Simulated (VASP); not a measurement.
# Y3P4 (P1) in VASP: single point with PBE

Aim: the single point of Y3P4 with PBE.

Program: VASP 6.6.1. These are calculated values, not measurements. Logs are shortened: lines on timing, memory, paths and dates and some standing lists are left out, and cuts for length are marked.

### Step 1. The cell of the first run

The typed cell holds 14 atoms: a = 7.489 Å, b = 5.728 Å, c = 8.819 Å, α = 71.60°, β = 83.00°, γ = 67.33°.

### Step 2. Single point, PBE

The input, INCAR:

```
SYSTEM = Y3P4
PREC = Accurate ; ENCUT = 500
EDIFF = 1E-6 ; ISMEAR = -1
SIGMA = 0.1 ; LREAL = .False.
LASPH = .True. ; NELM = 120
ALGO = Normal ; ISIF = 2
LWAVE = .False. ; LCHARG = .False.
GGA = PE ; NBANDS = 66
GGA_COMPAT = .False.
```

The input, KPOINTS:

```
regular mesh
0
Gamma
  3 4 2
  0 0 0
```

The input, POSCAR:

```
Y3P4
1.0
   -6.9155370000     -0.0129380000      2.8750420000
   -0.0091260000     -0.0272460000      5.7277380000
   -0.0053960000      8.3547600000      2.8233070000
Y P
6 8
Direct
    0.4839050000      0.1594180000      0.1682310000
    0.4946570000      0.8386360000      0.8485190000
    0.9854900000      0.9239550000      0.6664620000
    0.0188630000      0.5646670000      0.3365910000
    0.0118710000      0.2266240000      0.9994940000
    0.5001730000      0.5058430000      0.4965920000
    0.8407360000      0.8245640000      0.9993740000
    0.1707640000      0.6654260000      0.0132600000
    0.6480940000      0.9172220000      0.4904710000
    0.3152830000      0.0816110000      0.5015600000
    0.3242440000      0.4341630000      0.8617270000
    0.6810600000      0.5790520000      0.1546610000
    0.1756810000      0.9809790000      0.3590320000
    0.7973300000      0.5500950000      0.6446040000
```

Potentials or basis: VASP PAW PBE potentials, release 64 (Y_sv, P).

Started as:

```console
> cat potpaw_PBE.64/Y_sv/POTCAR potpaw_PBE.64/P/POTCAR > POTCAR
> mpirun -np 1 vasp_std > vasp.out
```

OUTCAR:

```text
SYSTEM = Y3P4
   PREC = Accurate
   ENCUT = 500
   EDIFF = 1E-6
   ISMEAR = -1
   LREAL = .False.
   LASPH = .True.
   NELM = 120
   ISIF = 2
   GGA = PE

 ion  position               nearest neighbor table
   1  0.484  0.159  0.168-  11 2.80   9 2.93   8 2.97  13 3.00  10 3.02  12 3.11   7 3.15  12 3.24
                             4 3.80   2 3.80   5 3.84   6 3.91   6 4.03   2 4.04   5 4.17   4 4.20
   2  0.495  0.839  0.849-  12 2.87   8 3.01  11 3.01  14 3.02   7 3.02  10 3.16   9 3.18  11 3.18
                             5 3.78   1 3.80   3 3.97   1 4.04   6 4.10   6 4.11   5 4.11   3 4.11
   3  0.985  0.924  0.666-  13 2.89   7 2.96  10 3.01  14 3.04  11 3.13   9 3.14   8 3.17  14 3.26
                             5 3.91   6 3.92   2 3.97   4 3.97   4 4.00   6 4.07   5 4.09   2 4.11
   4  0.019  0.565  0.337-  10 2.87   8 2.90  14 3.00  13 3.03   7 3.08  13 3.10  12 3.12   9 3.18
                             1 3.80   6 3.89   3 3.97   3 4.00   5 4.00   5 4.04   6 4.07   1 4.20
   5  0.012  0.227  0.999-   8 2.93  11 2.98  12 3.02   7 3.04   7 3.16   8 3.21  13 3.22  14 3.33
                             2 3.78   1 3.84   3 3.91   4 4.00   4 4.04   3 4.09   2 4.11   1 4.17
   6  0.500  0.506  0.497-  14 2.84  13 2.88   9 2.95  10 3.06  12 3.12   9 3.13  10 3.21  11 3.29
                             4 3.89   1 3.91   3 3.92   1 4.03   4 4.07   3 4.07   2 4.10   2 4.11
   7  0.841  0.825  0.999-  12 2.23   8 2.29   3 2.96   2 3.02   5 3.04   4 3.08   1 3.15   5 3.16
[... 7 lines left out ...]
  11  0.324  0.434  0.862-   8 2.11   1 2.80   5 2.98   2 3.01   3 3.13   2 3.18   6 3.29
  12  0.681  0.579  0.155-   7 2.23   2 2.87   5 3.02   1 3.11   4 3.12   6 3.12   1 3.24
  13  0.176  0.981  0.359-  10 2.06   6 2.88   3 2.89   1 3.00   4 3.03   4 3.10   5 3.22
  14  0.797  0.550  0.645-   9 2.07   6 2.84   4 3.00   2 3.02   3 3.04   3 3.26   5 3.33

  LATTYP: Found a triclinic cell.
 ALAT       =     7.4723886468
 B/A-ratio  =     1.4525840871
 C/A-ratio  =     0.7665300004
 COS(alpha) =     0.0053606637
 COS(beta)  =     0.3802966440
 COS(gamma) =     0.5910606779

  Lattice vectors:

 A1 = (  -6.9064110000,   0.0143080000,  -2.8526960000)
 A2 = (  -6.9118070000,   8.3690680000,  -0.0293890000)
 A3 = (   0.0091260000,   0.0272460000,  -5.7277380000)

Analysis of symmetry for initial positions (statically):
=====================================================================
 Subroutine PRICEL returns:
 Original cell was already a primitive cell.

 Routine SETGRP: Setting up the symmetry group for a
 triclinic supercell.

 Subroutine GETGRP returns: Found  1 space group operations
 (whereof  1 operations were pure point group operations)
 out of a pool of  2 trial point group operations.

The static configuration has the point symmetry C_1 .

Analysis of symmetry for dynamics (positions and initial velocities):
=====================================================================
 Subroutine PRICEL returns:
 Original cell was already a primitive cell.

 Routine SETGRP: Setting up the symmetry group for a
 triclinic supercell.

 Subroutine GETGRP returns: Found  1 space group operations
 (whereof  1 operations were pure point group operations)
 out of a pool of  2 trial point group operations.

The dynamic configuration has the point symmetry C_1 .

 Subroutine INISYM returns: Found  1 space group operations
 (whereof  1 operations are pure point group operations),
 and found     1 'primitive' translations

----------------------------------------------------------------------------------------

                                     Primitive cell

  volume of cell :     331.2477

  direct lattice vectors                    reciprocal lattice vectors
    -6.915537000 -0.012938000  2.875042000    -0.144697779 -0.000015521 -0.000230621
    -0.009126000 -0.027246000  5.727738000     0.072624857 -0.058896025  0.174424545
    -0.005396000  8.354760000  2.823307000     0.000012764  0.119500155  0.000568465

  length of vectors
     7.489371529  5.727810072  8.818906179     0.144697963  0.197906628  0.119501508

  position of ions in fractional coordinates (direct lattice)
[... 45 lines left out ...]
     0.000006382  0.059750078  0.000284232     0.000000000 -0.000000000  0.500000000

  Length of vectors
     0.048232654  0.049476657  0.059750754

  Shift w.r.t. Gamma in fractional coordinates (k-lattice)
     0.000000000  0.000000000  0.000000000

 Subroutine IBZKPT returns following result:
 ===========================================

 Found     14 irreducible k-points:

 Following reciprocal coordinates:
            Coordinates               Weight
  0.000000  0.000000  0.000000      1.000000
  0.333333 -0.000000  0.000000      2.000000
  0.000000  0.250000  0.000000      2.000000
  0.333333  0.250000  0.000000      2.000000
 -0.333333  0.250000 -0.000000      2.000000
  0.000000  0.500000  0.000000      1.000000
  0.333333  0.500000 -0.000000      2.000000
  0.000000  0.000000  0.500000      1.000000
  0.333333  0.000000  0.500000      2.000000
  0.000000  0.250000  0.500000      2.000000
  0.333333  0.250000  0.500000      2.000000
 -0.333333  0.250000  0.500000      2.000000
 -0.000000  0.500000  0.500000      1.000000
  0.333333  0.500000  0.500000      2.000000
   k-points           NKPTS =     14   k-points in BZ     NKDIM =     14   number of bands    NBANDS=     66
   number of dos      NEDOS =    301   number of ions     NIONS =     14
   total plane-waves  NPLWV = 150528
   dimension x,y,z NGX =    56 NGY =   42 NGZ =   64
   dimension x,y,z NGXF=   112 NGYF=   84 NGZF=  128
   ions per type =               6   8
   NGX,Y,Z   is equivalent  to a cutoff of  12.43, 12.19, 12.06 a.u.
   NGXF,Y,Z  is equivalent  to a cutoff of  24.86, 24.38, 24.13 a.u.
 SYSTEM =  Y3P4
   PREC   = accura    normal or accurate (medium, high low for compatibility)
   ISTART =      0    job   : 0-new  1-cont  2-samecut
   ICHARG =      2    charge: 1-file 2-atom 10-const
   ISPIN  =      1    spin polarized calculation?
   LNONCOLLINEAR =      F non collinear calculations
   LSORBIT =      F    spin-orbit coupling
   LASPH  =      T    aspherical Exc in radial PAW
   ENCUT  =  500.0 eV  36.75 Ry    6.06 a.u.  13.65 10.44 16.08*2*pi/ulx,y,z
   NELM   =    120;   NELMIN=  2; NELMDL= -5     # of ELM steps
   EDIFF  = 0.1E-05   stopping-criterion for ELM
   LREAL  =      F    real-space projection
   EDIFFG = 0.1E-04   stopping-criterion for IOM
   NSW    =      0    number of steps for IOM
   IBRION =     -1    ionic relax: 0-MD 1-quasi-New 2-CG
   NFREE  =      0    steps in history (QN), initial steepest desc. (CG)
   ISIF   =      2    stress and relaxation
   ISYM   =      2    0-nonsym 1-usesym 2-fastsym
   POTIM  = 0.5000    time-step for ionic-motion
   TEBEG  =    0.0;   TEEND  =   0.0 temperature during run
   PSTRESS=    0.0 pullay stress
   NELECT =     106.0000    total number of electrons
   NUPDOWN=      -1.0000    fix difference up-down
   EMIN   =  10.00;   EMAX   =-10.00  energy-range for DOS
   EFERMI =   0.00;   METHOD = LEGACY
   ISMEAR =    -1;   SIGMA  =   0.10  broadening in eV -4-tet -1-fermi 0-gaus
   EFERMI_NEDOS =   21; number of points for ismear=-14 and -15
   IALGO  =     38    algorithm
   IMIX   =      4    mixing-type and parameters
     AMIX     =   0.40;   BMIX     =  1.00
     AMIX_MAG =   1.60;   BMIX_MAG =  1.00
  volume/ion in A,a.u.               =      23.66       159.67
  Fermi-wavevector in a.u.,A,eV,Ry     =   1.119762  2.116044 17.059905  1.253868
  Thomas-Fermi vector in A             =   2.256404
   LORBIT       =      0    0 simple, 1 ext, 2 COOP (PROOUT), +10 PAW based schemes
   GGA     = PE    functional components
   LHFCALC =     F    Hartree Fock is set to
   AEXX    =    0.0000 exact exchange contribution
   IVDW    =     0    specifies the selected vdW correction
   LEPSILON=     F    determine dielectric tensor
   LRPA    =     F    only Hartree local field effects (RPA)
 non-spin polarized calculation
  energy-cutoff  :      500.00
  volume of cell :      331.25
 maximum number of plane-waves:      8440
 NGX is ok and might be reduce to    54

 number of electron     106.0000001 magnetization

 Free energy of the ion-electron system (eV)
  ---------------------------------------------------
  ext. energy  EPLUGINS =         0.00000000
  ---------------------------------------------------
  free energy    TOTEN  =       -94.17005604 eV

  energy without entropy =      -93.85463910  energy(sigma->0) =      -94.01234757

 E-fermi :   5.4799     XC(G=0):  -9.7751

 val. band max:        5.4795996132   @ k =   0.3333   0.2500   0.5000
 cond. band min:       5.4836120090   @ k =  -0.0000   0.5000   0.5000
 fundamental gap:      0.0040123958
 Fermi energy:         5.4799068998

 k-point     1 :       0.0000    0.0000    0.0000
  band No.  band energies     occupation
      1     -38.1101      2.00000
      2     -38.0817      2.00000
      3     -38.0417      2.00000
      4     -38.0110      2.00000
      5     -37.9640      2.00000
      6     -37.8259      2.00000
[... 941 lines left out ...]
     64       7.0804      0.00000
     65       7.2626      0.00000
 [bands above 65 left out]

------------------------ aborting loop because EDIFF is reached ----------------------------------------

  FORCE on cell =-STRESS in cart. coord.  units (eV):
  Direction    XX          YY          ZZ          XY          YZ          ZX
  --------------------------------------------------------------------------------------
  -------------------------------------------------------------------------------------
  Total       -7.3471187    -11.2577480    -15.5272055     -1.4957659      0.9297263      0.0692317
  in kB      -35.5365142    -54.4514301    -75.1019252     -7.2347146      4.4968965      0.3348597
  external PRESSURE =     -55.0299565 kB  Pullay stress =       0.0000000 kB

 VOLUME and BASIS-vectors are now :
 -----------------------------------------------------------------------------
  energy-cutoff  :      500.00
  volume of cell :      331.25
      direct lattice vectors                 reciprocal lattice vectors
    -6.915537000 -0.012938000  2.875042000    -0.144697779 -0.000015521 -0.000230621
    -0.009126000 -0.027246000  5.727738000     0.072624857 -0.058896025  0.174424545
    -0.005396000  8.354760000  2.823307000     0.000012764  0.119500155  0.000568465

 POSITION                                       TOTAL-FORCE (eV/Angst)
 -----------------------------------------------------------------------------------
     -3.34883      1.39493      2.77932        -0.415825      0.551071     -0.084498
     -3.43305      7.05992      8.62128        -0.034765     -0.547823     -0.295536
     -6.82722      5.53021     10.00712        -0.131827      0.459248     -0.216125
     -0.13742      2.79651      4.23880         0.585351     -0.228729     -0.094804
     -0.08956      8.34420      4.15405         0.387951      0.234813      0.621144
     -3.46626      4.12865      5.73739         0.067014     -0.096122     -0.022825
     -5.82706      8.31619      9.96158         0.362580     -0.596816      1.003338
     -1.18707      0.09044      4.33978        -0.061295      1.121693      1.454109
     -4.49294      4.06439      8.50165         0.049225     -1.553380      2.159353
     -2.18380      4.18411      2.78996        -0.268372      1.907467      1.990746
     -2.25093      7.18350      5.85191        -0.899173     -1.975029     -1.646122
     -4.71601      1.26757      5.71139         0.732177      0.948910     -0.940631
     -1.22582      2.97063      7.13754         1.407977     -2.188762     -2.079022
     -5.52246      5.36021      7.26307        -1.781017      1.963460     -1.849129
 -----------------------------------------------------------------------------------
    total drift:                                0.000038     -0.000115      0.000043

  FREE ENERGIE OF THE ION-ELECTRON SYSTEM (eV)
  ---------------------------------------------------
  free  energy   TOTEN  =       -94.1700560418 eV

  energy  without entropy=      -93.8546391038  energy(sigma->0) =      -94.01234757
```

It took 16 min on 1 thread of Intel Xeon 8259CL, shared host; peak memory 0.5 GiB.

What came out:

* Free energy: -94.1701 eV
* Pressure: -5.5 GPa
* Largest force: 3.331 eV/Å
* Band gap on the k mesh: zero (bands 53 and 54 overlap by 0.03 eV)

Forces in eV/Å, atoms in the order of the input:
```
Y   -0.416  0.551 -0.084
Y   -0.035 -0.548 -0.296
Y   -0.132  0.459 -0.216
Y    0.585 -0.229 -0.095
Y    0.388  0.235  0.621
Y    0.067 -0.096 -0.023
P    0.363 -0.597  1.003
P   -0.061  1.122  1.454
P    0.049 -1.553  2.159
P   -0.268  1.907  1.991
P   -0.899 -1.975 -1.646
P    0.732  0.949 -0.941
P    1.408 -2.189 -2.079
P   -1.781  1.963 -1.849
```

Caveat: the k points lie up to 0.38 Å⁻¹ apart; forces of over 1 eV/Å act on the atoms, so gaps and moduli don't describe the material at rest.
